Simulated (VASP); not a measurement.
Set up this calculation in VASP 6.6.1, as the native input.

```yaml
Task: single point
Functional: PBE
Potentials_or_basis: VASP PAW PBE potentials, release 64 (N, Sb, Ga_d)
Cutoff: 520 eV
k_mesh: 6 × 6 × 4
Occupations: fermi-dirac, width 0.02 eV
Spin: no spin polarisation
Dipole_correction: no
Further_INCAR_settings: ALGO = Normal; EDIFF = 1e-06; NBANDS = 46
```

The structure of Ga4Sb3N lies in POSCAR:

```
Ga4Sb3N
1.0
    6.6738040749     -2.0246855125     -0.0312928377
    6.6738040749      2.0246855125     -0.0312928377
   -1.2457748911      0.0000000000      7.0105966789
N Sb Ga
1 3 4
Direct
   -0.0014092397     -0.0014092397      0.0064280294
    0.5003942594      0.5003942594      0.5004493390
    0.7466244181      0.7466244181      0.2274594101
    0.2537024213      0.2537024213      0.7759589586
    0.4554689469      0.4554689469      0.8771161090
    0.9488818678      0.9488818678      0.2525909055
    0.1467853154      0.1467853154      0.0512654570
    0.6995520109      0.6995520109      0.5587317915
```

One way to write it, as run:

INCAR

```
  PREC = Accurate
  ENCUT = 520
  EDIFF = 1E-6
  ISMEAR = -1
  SIGMA = 0.02
  LREAL = False
  LASPH = True
  NELM = 80
  ALGO = Normal
  ISIF = 2
  LWAVE = False
  LCHARG = False
  GGA = PE
  NBANDS = 46
```

KPOINTS

```
Automatic mesh
0
Gamma
  6 6 4
```

Potentials or basis: VASP PAW PBE potentials, release 64 (N, Sb, Ga_d).

Run with:

```console
$ cat potpaw_PBE.64/N/POTCAR potpaw_PBE.64/Sb/POTCAR potpaw_PBE.64/Ga_d/POTCAR > POTCAR
$ mpirun -np 1 vasp_std > vasp.out
```

Results of the run:

The pressure is 2.4 GPa, the largest force is 0.196 eV/Å and the band gap on the k mesh is zero (bands 36 and 37 overlap by 0.21 eV).

Caveat: semilocal functionals underestimate gaps, and a narrow one can read as zero; spin-orbit coupling is left out, which moves the levels of the heavy elements.

Wall time 15 min on 1 thread of Intel Xeon 8481C, on a shared host, peak memory 0.61 GiB.
